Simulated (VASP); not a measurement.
A run of VASP 6.6.1 is set up as follows.

The input INCAR:

```
  PREC = Accurate
  ENCUT = 500
  EDIFF = 1E-6
  ISMEAR = 0
  SIGMA = 0.1
  LREAL = F
  LASPH = T
  NELM = 120
  ALGO = Normal
  ISIF = 2
  LWAVE = F
  LCHARG = F
  GGA = PE
  IVDW = 12
  NBANDS = 12
  GGA_COMPAT = F
```

KPOINTS

```
regular mesh
0
Gamma
  18 18 18
```

File POSCAR:

```
Ta
1.0
   -1.6425552553      1.6425552553      1.6425552553
    1.6425552553     -1.6425552553      1.6425552553
    1.6425552553      1.6425552553     -1.6425552553
Ta
1
Direct
    0.0000000000      0.0000000000      0.0000000000
```

Potentials or basis: VASP PAW PBE potentials, release 64 (Ta_pv).

The run is started by

```sh
$ cat potpaw_PBE.64/Ta_pv/POTCAR > POTCAR
$ mpirun -np 1 vasp_std > vasp.out
```

(1) What does it give for the pressure?

(2) What does it give for the band gap on the k mesh?

(3) Estimate the dispersion energy per atom.

Results:

(1) 0.1 GPa.

(2) zero (an odd number of electrons rules out a gap without spin polarisation).

(3) -0.673 eV.

Caveat: spin-orbit coupling is left out, which moves the levels of the heavy elements.

Run time: the PBE+D3(BJ) single point behind this took 22 s of wall time on one MPI rank of Intel Xeon 8481C. The host was shared, so the time is rough.
